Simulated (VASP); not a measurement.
Li2O: single point with PBEsol

Crystal: Li2O.

```
Li O
1.0
     4.13871    0.00000    0.00000
     0.00000    4.13871    0.00000
     0.00000    0.00000    4.13871
Li O
4 2
Direct
  0.25000 0.25000 0.75000
  0.75000 0.25000 0.25000
  0.25000 0.75000 0.25000
  0.75000 0.75000 0.75000
  0.50000 0.50000 0.50000
  0.00000 0.00000 0.00000
```

```
Program                : VASP 6.6.1
Task                   : single point
Functional             : PBEsol
Potentials or basis    : VASP PAW PBE potentials, release 64 (Li_sv, O)
Cutoff                 : 750 eV
k mesh                 : 6 × 6 × 6
Occupations            : fermi-dirac, width 0.03 eV
Spin                   : no spin polarisation
Dipole correction      : no
Further INCAR settings : ALGO = Normal; EDIFF = 1e-06; NBANDS = 21
```

| Quantity | Value |
| --- | --- |
| Pressure | 0.1 GPa |
| Band gap on the k mesh | 2.69 eV, indirect (least direct gap 3.19 eV) |

Levels at points of the mesh, in eV from the valence-band top:
```tsv
k point	band 9	band 10	band 11	band 12	band 13	band 14	band 15	band 16
(0.00, 0.00, 0.00)	-0.55	-0.50	-0.50	-0.50	2.69	4.69	4.69	12.00
(0.50, 0.00, 0.00)	-0.99	-0.99	0.00	0.00	4.89	4.89	6.85	6.85
(0.50, 0.50, 0.00)	-0.62	-0.62	-0.51	-0.51	5.69	5.69	6.66	6.66
(0.50, 0.50, 0.50)	-1.77	-0.39	-0.39	-0.39	6.40	6.40	6.40	8.93
```

Run time: 58 s on 1 thread of Intel Xeon 6975P-C (shared host), peak memory 0.24 GiB.

Caveat: the PAW data sets were made with another functional, which shifts forces and pressure a little. A hybrid or GW would open this gap; PBEsol tends to underestimate it.
